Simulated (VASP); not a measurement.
# Zr2N (P4_2/mnm) in VASP: notebook

Runs on Zr2N. Level: PBEsol. Tasks: single point.

Program: VASP 6.6.1. These are calculated values, not measurements. Logs are shortened: lines on timing, memory, paths and dates and some standing lists are left out, and cuts for length are marked.

### 1 The cell of the first run

Symmetry: P4_2/mnm, No. 136, tetragonal system. Conventional cell: a = 4.940 Å, b = 4.940 Å, c = 3.011 Å, α = 90.00°, β = 90.00°, γ = 90.00°. Zr (site symmetry m2m) has 3 N at 2.07 Å within 2.7 Å. N (site symmetry mmm) has 6 Zr at 2.07 Å within 2.7 Å.

### 2 Single point, PBEsol (strain -0.080 along x and y, -0.080 along z)

Contents of INCAR:

```
PREC = Accurate ; ENCUT = 520
EDIFF = 1E-6 ; ISMEAR = 0
SIGMA = 0.15 ; LREAL = F
LASPH = T ; NELM = 80
ALGO = Normal ; ISIF = 2
LWAVE = F ; LCHARG = F
GGA = PS ; NBANDS = 38
```

Contents of KPOINTS:

```
Automatic mesh
0
Gamma
  10 10 14
```

Contents of POSCAR:

```
Zr2N
1.0
    4.9404449362      0.0000000000      0.0000000000
    0.0000000000      4.9404449362      0.0000000000
    0.0000000000      0.0000000000      3.0108131591
Zr N
4 2
Direct
    0.2962523213      0.2962523213      0.0000000000
    0.7037476787      0.7037476787      0.0000000000
    0.7962523213      0.2037476787      0.5000000000
    0.2037476787      0.7962523213      0.5000000000
    0.0000000000      0.0000000000      0.0000000000
    0.5000000000      0.5000000000      0.5000000000
```

Potentials or basis: VASP PAW PBE potentials, release 64 (Zr_sv, N).

Run with:

```sh
> cat potpaw_PBE.64/Zr_sv/POTCAR potpaw_PBE.64/N/POTCAR > POTCAR
> mpirun -np 1 vasp_std > vasp.out
```

OUTCAR:

```text
PREC = Accurate
   ENCUT = 520
   EDIFF = 1E-6
   ISMEAR = 0
   LREAL = F
   LASPH = T
   NELM = 80
   ISIF = 2
   GGA = PS

 ion  position               nearest neighbor table
   1  0.296  0.296  0.000-   5 2.07   6 2.07   6 2.07   2 2.85   4 2.93   3 2.93   4 2.93   3 2.93
                             4 2.93   4 2.93   3 2.93   3 2.93   2 3.55   2 3.55
   2  0.704  0.704  0.000-   5 2.07   6 2.07   6 2.07   1 2.85   4 2.93   3 2.93   4 2.93   3 2.93
                             3 2.93   3 2.93   4 2.93   4 2.93   1 3.55   1 3.55
   3  0.796  0.204  0.500-   6 2.07   5 2.07   5 2.07   4 2.85   1 2.93   1 2.93   2 2.93   2 2.93
                             2 2.93   2 2.93   1 2.93   1 2.93   4 3.55   4 3.55
   4  0.204  0.796  0.500-   6 2.07   5 2.07   5 2.07   3 2.85   1 2.93   1 2.93   2 2.93   2 2.93
                             1 2.93   1 2.93   2 2.93   2 2.93   3 3.55   3 3.55
   5  0.000  0.000  0.000-   1 2.07   2 2.07   3 2.07   4 2.07   3 2.07   4 2.07
   6  0.500  0.500  0.500-   3 2.07   4 2.07   1 2.07   2 2.07   1 2.07   2 2.07

  LATTYP: Found a simple tetragonal cell.
 ALAT       =     4.9404449362
 C/A-ratio  =     0.6094214586

  Lattice vectors:

 A1 = (   4.9404449362,   0.0000000000,   0.0000000000)
 A2 = (   0.0000000000,   4.9404449362,   0.0000000000)
 A3 = (   0.0000000000,   0.0000000000,   3.0108131591)

Analysis of symmetry for initial positions (statically):
=====================================================================
 Subroutine PRICEL returns:
 Original cell was already a primitive cell.

 Routine SETGRP: Setting up the symmetry group for a
 simple tetragonal supercell.

 Subroutine GETGRP returns: Found 16 space group operations
 (whereof  8 operations were pure point group operations)
 out of a pool of 16 trial point group operations.

The static configuration has the point symmetry D_2h.
 The point group associated with its full space group is D_4h.

Analysis of symmetry for dynamics (positions and initial velocities):
=====================================================================
 Subroutine PRICEL returns:
 Original cell was already a primitive cell.

 Routine SETGRP: Setting up the symmetry group for a
 simple tetragonal supercell.

 Subroutine GETGRP returns: Found 16 space group operations
 (whereof  8 operations were pure point group operations)
 out of a pool of 16 trial point group operations.

The dynamic configuration has the point symmetry D_2h.
 The point group associated with its full space group is D_4h.

 Subroutine INISYM returns: Found 16 space group operations
 (whereof  8 operations are pure point group operations),
 and found     1 'primitive' translations

----------------------------------------------------------------------------------------

                                     Primitive cell

  volume of cell :      73.4879

  direct lattice vectors                    reciprocal lattice vectors
     4.940444936  0.000000000  0.000000000     0.202410919  0.000000000  0.000000000
     0.000000000  4.940444936  0.000000000     0.000000000  0.202410919  0.000000000
     0.000000000  0.000000000  3.010813159     0.000000000  0.000000000  0.332136186

  length of vectors
     4.940444936  4.940444936  3.010813159     0.202410919  0.202410919  0.332136186

  position of ions in fractional coordinates (direct lattice)
     0.296252321  0.296252321  0.000000000
     0.703747679  0.703747679  0.000000000
     0.796252321  0.203747679  0.500000000
     0.203747679  0.796252321  0.500000000
     0.000000000  0.000000000  0.000000000
     0.500000000  0.500000000  0.500000000

  ion indices of the primitive-cell ions
   primitive index   ion index
                 1           1
                 2           2
                 3           3
                 4           4
                 5           5
                 6           6

----------------------------------------------------------------------------------------

 KPOINTS: Automatic mesh

Automatic generation of k-mesh.
 Grid dimensions read from file:
 generate k-points for:   10   10   14

 Generating k-lattice:

  Cartesian coordinates                     Fractional coordinates (reciprocal lattice)
     0.020241092  0.000000000  0.000000000     0.100000000  0.000000000  0.000000000
     0.000000000  0.020241092  0.000000000     0.000000000  0.100000000  0.000000000
     0.000000000  0.000000000  0.023724013     0.000000000  0.000000000  0.071428571

  Length of vectors
     0.020241092  0.020241092  0.023724013

  Shift w.r.t. Gamma in fractional coordinates (k-lattice)
     0.000000000  0.000000000  0.000000000

 Subroutine IBZKPT returns following result:
 ===========================================

 Found    168 irreducible k-points:

 Following reciprocal coordinates:
            Coordinates               Weight
  0.000000  0.000000  0.000000      1.000000
  0.100000  0.000000  0.000000      4.000000
  0.200000  0.000000  0.000000      4.000000
  0.300000  0.000000  0.000000      4.000000
  0.400000  0.000000  0.000000      4.000000
  0.500000  0.000000  0.000000      2.000000
[... 16 lines left out ...]
  0.100000  0.000000  0.071429      8.000000
  0.200000  0.000000  0.071429      8.000000
 [... further k-points ...]
   k-points           NKPTS =    168   k-points in BZ     NKDIM =    168   number of bands    NBANDS=     38
   number of dos      NEDOS =    301   number of ions     NIONS =      6
   total plane-waves  NPLWV =  38400
   dimension x,y,z NGX =    40 NGY =   40 NGZ =   24
   dimension x,y,z NGXF=    80 NGYF=   80 NGZF=   48
   ions per type =               4   2
   NGX,Y,Z   is equivalent  to a cutoff of  13.46, 13.46, 13.25 a.u.
   NGXF,Y,Z  is equivalent  to a cutoff of  26.92, 26.92, 26.50 a.u.
 SYSTEM =  unknown system
   PREC   = accura    normal or accurate (medium, high low for compatibility)
   ISTART =      0    job   : 0-new  1-cont  2-samecut
   ICHARG =      2    charge: 1-file 2-atom 10-const
   ISPIN  =      1    spin polarized calculation?
   LNONCOLLINEAR =      F non collinear calculations
   LSORBIT =      F    spin-orbit coupling
   LASPH  =      T    aspherical Exc in radial PAW
   ENCUT  =  520.0 eV  38.22 Ry    6.18 a.u.   9.19  9.19  5.60*2*pi/ulx,y,z
   NELM   =     80;   NELMIN=  2; NELMDL= -5     # of ELM steps
   EDIFF  = 0.1E-05   stopping-criterion for ELM
   LREAL  =      F    real-space projection
   EDIFFG = 0.1E-04   stopping-criterion for IOM
   NSW    =      0    number of steps for IOM
   IBRION =     -1    ionic relax: 0-MD 1-quasi-New 2-CG
   NFREE  =      0    steps in history (QN), initial steepest desc. (CG)
   ISIF   =      2    stress and relaxation
   ISYM   =      2    0-nonsym 1-usesym 2-fastsym
   POTIM  = 0.5000    time-step for ionic-motion
   TEBEG  =    0.0;   TEEND  =   0.0 temperature during run
   PSTRESS=    0.0 pullay stress
   NELECT =      58.0000    total number of electrons
   NUPDOWN=      -1.0000    fix difference up-down
   EMIN   =  10.00;   EMAX   =-10.00  energy-range for DOS
   EFERMI =   0.00;   METHOD = LEGACY
   ISMEAR =     0;   SIGMA  =   0.15  broadening in eV -4-tet -1-fermi 0-gaus
   EFERMI_NEDOS =   21; number of points for ismear=-14 and -15
   IALGO  =     38    algorithm
   IMIX   =      4    mixing-type and parameters
     AMIX     =   0.40;   BMIX     =  1.00
     AMIX_MAG =   1.60;   BMIX_MAG =  1.00
  volume/ion in A,a.u.               =      12.25        82.65
  Fermi-wavevector in a.u.,A,eV,Ry     =   1.512907  2.858979 31.142199  2.288887
  Thomas-Fermi vector in A             =   2.622769
   LORBIT       =      0    0 simple, 1 ext, 2 COOP (PROOUT), +10 PAW based schemes
   GGA     = PS    functional components
   LHFCALC =     F    Hartree Fock is set to
   AEXX    =    0.0000 exact exchange contribution
   IVDW    =     0    specifies the selected vdW correction
   LEPSILON=     F    determine dielectric tensor
   LRPA    =     F    only Hartree local field effects (RPA)
 non-spin polarized calculation
 Gauss-broadening in eV      SIGMA  =   0.15
  energy-cutoff  :      520.00
  volume of cell :       73.49
 maximum number of plane-waves:      2008
 NGX is ok and might be reduce to    40

 number of electron      58.0000003 magnetization

 Free energy of the ion-electron system (eV)
  ---------------------------------------------------
  ext. energy  EPLUGINS =         0.00000000
  ---------------------------------------------------
  free energy    TOTEN  =       -57.66992347 eV

  energy without entropy =      -57.63455560  energy(sigma->0) =      -57.65223953

 E-fermi :  13.1862     XC(G=0): -13.2316

 val. band max:       13.1816196748   @ k =   0.3000   0.3000   0.0714
 cond. band min:      13.1863457224   @ k =   0.5000   0.0000   0.2143
 fundamental gap:      0.0047260476
 Fermi energy:        13.1861673291

 k-point     1 :       0.0000    0.0000    0.0000
  band No.  band energies     occupation
      1     -34.9545      2.00000
      2     -34.5144      2.00000
      3     -34.5144      2.00000
      4     -34.3356      2.00000
      5     -15.2233      2.00000
      6     -13.7119      2.00000
[... 30 lines left out ...]
     37      17.0130      0.00000
     38      17.4466      0.00000

 k-point     2 :       0.1000    0.0000    0.0000
  band No.  band energies     occupation
      1     -34.9449      2.00000
      2     -34.5275      2.00000
      3     -34.5093      2.00000
      4     -34.3381      2.00000
      5     -15.1851      2.00000
      6     -13.7038      2.00000
[... 30 lines left out ...]
     37      17.0708      0.00000
     38      17.6746      0.00000

 k-point     3 :       0.2000    0.0000    0.0000
  band No.  band energies     occupation
      1     -34.9169      2.00000
      2     -34.5642      2.00000
      3     -34.4947      2.00000
      4     -34.3468      2.00000
      5     -15.0741      2.00000
      6     -13.7516      2.00000
[... 30 lines left out ...]
     37      17.0395      0.00000
[... 781 lines left out ...]
 k-point    23 :       0.1000    0.0000    0.0714
  band No.  band energies     occupation
      1     -34.9319      2.00000
      2     -34.5217      2.00000
      3     -34.5037      2.00000
      4     -34.3395      2.00000
      5     -15.1549      2.00000
      6     -13.6795      2.00000
[... 30 lines left out ...]
     37      16.9319      0.00000
     38      17.8617      0.00000

 k-point    24 :       0.2000    0.0000    0.0714
  band No.  band energies     occupation
      1     -34.9044      2.00000
      2     -34.5579      2.00000
      3     -34.4896      2.00000
      4     -34.3475      2.00000
      5     -15.0452      2.00000
      6     -13.7283      2.00000
[... 30 lines left out ...]
     37      16.8911      0.00000
     38      18.2211      0.00000

 [... further k-points ...]
[... 5 lines left out ...]
  --------------------------------------------------------------------------------------
  -------------------------------------------------------------------------------------
  Total       35.0080215     35.0080215     36.1295178      0.0000000      0.0000000      0.0000000
  in kB      763.2419230    763.2419230    787.6926919      0.0000000      0.0000000      0.0000000
  external PRESSURE =     771.3921793 kB  Pullay stress =       0.0000000 kB

 VOLUME and BASIS-vectors are now :
 -----------------------------------------------------------------------------
  energy-cutoff  :      520.00
  volume of cell :       73.49
      direct lattice vectors                 reciprocal lattice vectors
     4.940444936  0.000000000  0.000000000     0.202410919  0.000000000  0.000000000
     0.000000000  4.940444936  0.000000000     0.000000000  0.202410919  0.000000000
     0.000000000  0.000000000  3.010813159     0.000000000  0.000000000  0.332136186

 POSITION                                       TOTAL-FORCE (eV/Angst)
 -----------------------------------------------------------------------------------
      1.46362      1.46362      0.00000        -0.705434     -0.705434      0.000000
      3.47683      3.47683      0.00000         0.705434      0.705434     -0.000000
      3.93384      1.00660      1.50541        -0.705434      0.705434     -0.000000
      1.00660      3.93384      1.50541         0.705434     -0.705434      0.000000
      0.00000      0.00000      0.00000         0.000000      0.000000     -0.000000
      2.47022      2.47022      1.50541         0.000000      0.000000     -0.000000
 -----------------------------------------------------------------------------------
    total drift:                                0.000000     -0.000000     -0.000000

  FREE ENERGIE OF THE ION-ELECTRON SYSTEM (eV)
  ---------------------------------------------------
  free  energy   TOTEN  =       -57.6699234663 eV

  energy  without entropy=      -57.6345556004  energy(sigma->0) =      -57.65223953
```

Wall time 4.2 min (1 thread of AMD EPYC 9R45 (Zen 5), shared host); peak memory 0.41 GiB.

Results:

```
Free energy            : -57.6699 eV
Pressure               : 77.1 GPa
Largest force          : 0.998 eV/Å
Band gap on the k mesh : zero (bands 29 and 30 overlap by 3.12 eV)
```

Forces on the atoms (eV/Å):
```
Zr  -0.705 -0.705  0.000
Zr   0.705  0.705  0.000
Zr  -0.705  0.705  0.000
Zr   0.705 -0.705  0.000
N    0.000  0.000  0.000
N    0.000  0.000  0.000
```

Caveat: the cell differs from its parent crystal (strain -0.080 along x and y, -0.080 along z); the cell stands under pressure; the PAW data sets were made with another functional, which shifts forces and pressure a little.

(Continued in part 2 of 2.)
